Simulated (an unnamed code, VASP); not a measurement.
# Na3LaMg in VASP and in the unnamed code

Contents of INCAR:

```
PREC = Accurate ; ENCUT = 600
EDIFF = 1E-7 ; ISMEAR = 0
SIGMA = 0.1 ; LREAL = F
LASPH = T ; NELM = 80
ALGO = Normal ; ISIF = 3
LWAVE = F ; LCHARG = F
GGA = PE ; IBRION = 2
NSW = 90 ; EDIFFG = -0.04
```

File KPOINTS:

```
Automatic mesh
0
Gamma
  4 4 4
```

File POSCAR:

```
Na3LaMg
1.0
    4.4574156900      0.0000000000      0.0000000000
    0.0000000000      4.4574156900      0.0000000000
    0.0000000000      0.0000000000      4.4574156900
Na La Mg
3 1 1
Direct
    0.5000000000      0.5000000000      0.0000000000
    0.0000000000      0.5000000000      0.5000000000
    0.5000000000      0.0000000000      0.5000000000
    0.0000000000      0.0000000000      0.0000000000
    0.5000000000      0.5000000000      0.5000000000
```

Input for the unnamed code:

```yaml
crystal:
  lattice:
    - [4.45741569, 0.0, 0.0]
    - [0.0, 4.45741569, 0.0]
    - [0.0, 0.0, 4.45741569]
  atoms:
    - { symbol: Na, position: [0.5, 0.5, 0.0] }
    - { symbol: Na, position: [0.0, 0.5, 0.5] }
    - { symbol: Na, position: [0.5, 0.0, 0.5] }
    - { symbol: La, position: [0.0, 0.0, 0.0] }
    - { symbol: Mg, position: [0.5, 0.5, 0.5] }
basis:
  ecutwfc: 420
kpoints:
  mp_grid: { grid: [4, 4, 4] }
hamiltonian:
  xc: pbe
scf:
  occupations: { method: gaussian, width: 0.1 }
  lower_state_search: "off"
output:
  forces: true
  stress: true
  eigenvalues: true
relax:
  adjacent_minimum: "off"
  f_tol: 0.04
  max_steps: 70
  cell: { stress_tol: 0.4 }
```

Change from the starting cell: species swapped into the KZnF3 type (Pm-3m, No. 221).

Alike in both runs: task relaxation of cell and atoms; functional PBE; k mesh 4 × 4 × 4; occupations gaussian, width 0.1 eV; no spin polarisation.

|  | VASP | unnamed code |
| --- | --- | --- |
| version | VASP 6.6.1 | unnamed code |
| potentials or method | VASP PAW PBE potentials, release 64 (Na_pv, La, Mg), cutoff 600 eV | scalar-relativistic, plane waves, PAW |
| valence electrons in the cell | 34 | 48 |

|  | VASP | unnamed code | unnamed code less VASP |
| --- | --- | --- | --- |
| gap on the k mesh at the Fermi level, each at its own relaxed structure (eV) | none | none | - |
| relaxed volume (Å³/atom) | 37.63 | 36.77 | -0.851 |
| relaxed cell length with the largest relative difference (Å) | 5.730 | 5.686 | -0.0435 |

A gap of «none» marks a metal or a gap that the smearing closes. VASP's potentials hold 34 valence electrons a cell and the unnamed code's 48, so a difference there can come from the potentials and not from the codes.

Neither program's run includes spin-orbit coupling. Noted on VASP's run: the volume moved by over 15 %.

Time and hardware:

- unnamed code: 28 s of wall time on 1 thread of an Arm Neoverse V1, started by `dft run input.yaml --threads 1 --pin off --max-ram 2048MiB --backend cpu --events-out ev --progress --plain --runs-dir out`.

Each time is that of a single run on a host shared with other jobs, which can slow it. The unnamed code's time covers its whole relaxation, of 10 steps. The unnamed code was a development build. These times show the scale of the cost.
